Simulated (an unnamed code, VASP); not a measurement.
**NiO: VASP beside the unnamed code**

The input INCAR:

```
SYSTEM = NiO
PREC     = Accurate       ! precision mode
ENCUT    = 800            ! plane-wave cutoff, eV
EDIFF    = 1E-6           ! SCF threshold, eV
ISMEAR   = 0              ! smearing method
SIGMA    = 0.05           ! smearing width, eV
LREAL    = .FALSE.        ! projectors in reciprocal space
LASPH    = .TRUE.         ! aspherical terms in the spheres
NELM     = 300            ! most SCF steps
ALGO     = All            ! electronic algorithm
ISIF     = 2              ! what is computed and relaxed
LWAVE    = .FALSE.        ! write WAVECAR
LCHARG   = .FALSE.        ! write CHGCAR
MAGMOM   = 1.155 1.155 1.155 -1.155 -1.155 -1.155 0 0 0 0 0 0 ! initial moments
LORBIT   = 11             ! projections on sites
LSORBIT  = .TRUE.         ! spin-orbit coupling
GGA_COMPAT= .FALSE.      
LORBMOM  = .TRUE.       
LMAXMIX  = 4              ! l up to which the mixer works
LDAU     = .TRUE.         ! DFT+U
LDAUTYPE = 2            
LDAUL    = 2 -1           ! shell
LDAUU    = 6.2 0          ! U, eV
LDAUJ    = 0 0          
LDAUPRINT= 1            
GGA      = PE             ! functional
NBANDS   = 46             ! bands
ISEARCH  = 1            
KPAR     = 4
```

KPOINTS

```
Automatic mesh
0
G
  6 6 6
  0 0 0
```

POSCAR

```
NiO
1.0
    0.0000000000      2.1261674825      2.1261674825
    2.1261674825      0.0000000000      2.1261674825
    4.2493462858      4.2493462858      0.0029886792
Ni O
2 2
Direct
    0.0000000000      0.0000000000      0.0000000000
    0.0000000000      0.0000000000      0.5000000000
    0.5000000045      0.5000000045      0.2499999932
    0.4999999955      0.4999999955      0.7500000068
```

Input for the unnamed code:

```yaml
crystal:
  lattice:
    - [0.0, 2.1261674825, 2.1261674825]
    - [2.1261674825, 0.0, 2.1261674825]
    - [4.2493462858, 4.2493462858, 0.0029886792]
  atoms:
    - { symbol: Ni, position: [0.0, 0.0, 0.0], spin: 2.0, spin_axis: [1.0, 1.0, 1.0] }
    - { symbol: O, position: [0.5000000045, 0.5000000045, 0.2499999932] }
    - { symbol: Ni, position: [0.0, 0.0, 0.5], spin: 2.0, spin_axis: [-1.0, -1.0, -1.0] }
    - { symbol: O, position: [0.4999999955, 0.4999999955, 0.7500000068] }
basis:
  ecutwfc: 420
  ecutrho_ratio: 4
kpoints:
  mp_grid: { grid: [6, 6, 6] }
hamiltonian:
  xc: pbe
  hubbard: { sites: [{ species: Ni, l: d, u_eff: 6.2 }] }
scf:
  occupations: { method: gaussian, width: 0.05 }
output:
  forces: true
  stress: true
  eigenvalues: true
  populations: true
  hubbard: { sites: [{ species: Ni, l: d }] }
magnetization:
  noncollinear: true
  spin_orbit: true
```

Alike in both runs: task single point; functional PBE; k mesh 6 × 6 × 6; occupations gaussian, width 0.05 eV; non-collinear spin, spin-orbit coupling; Hubbard terms Ni d U = 6.2 eV.

|  | VASP | unnamed code |
| --- | --- | --- |
| version | VASP 6.6.1 | unnamed code |
| potentials or method | VASP PAW PBE potentials, release 64 (Ni, O) | plane waves, PAW |
| plane-wave cutoff (eV) | 800 | 420 |
| valence electrons in the cell | 32 | 48 |

|  | VASP | unnamed code | unnamed code less VASP |
| --- | --- | --- | --- |
| pressure (GPa) | -7.9 | 0.1 | +7.95 |
| net moment per atom (μB) | 0.00 | 0.00 | 0.000 |

The programs project onto different local orbitals, so the same U acts differently, and such runs can settle in different states. VASP's potentials hold 32 valence electrons a cell and the unnamed code's 48, so a difference there can come from the potentials and not from the codes. The unnamed code's warnings: stress scf threshold loose.

The k mesh is coarse, so the values compare programs but aren't converged.

How long it took:

- unnamed code: 24 s of wall time on 4 threads of an Arm Neoverse V2, started by `dft run input.yaml --threads 4 --pin off --max-ram 7168MiB --backend cpu --events-out ev --progress --plain --runs-dir out`.

Each time is that of a single run on a host shared with other jobs, which can slow it. A time includes anything else that the run computed. The unnamed code was a development build.
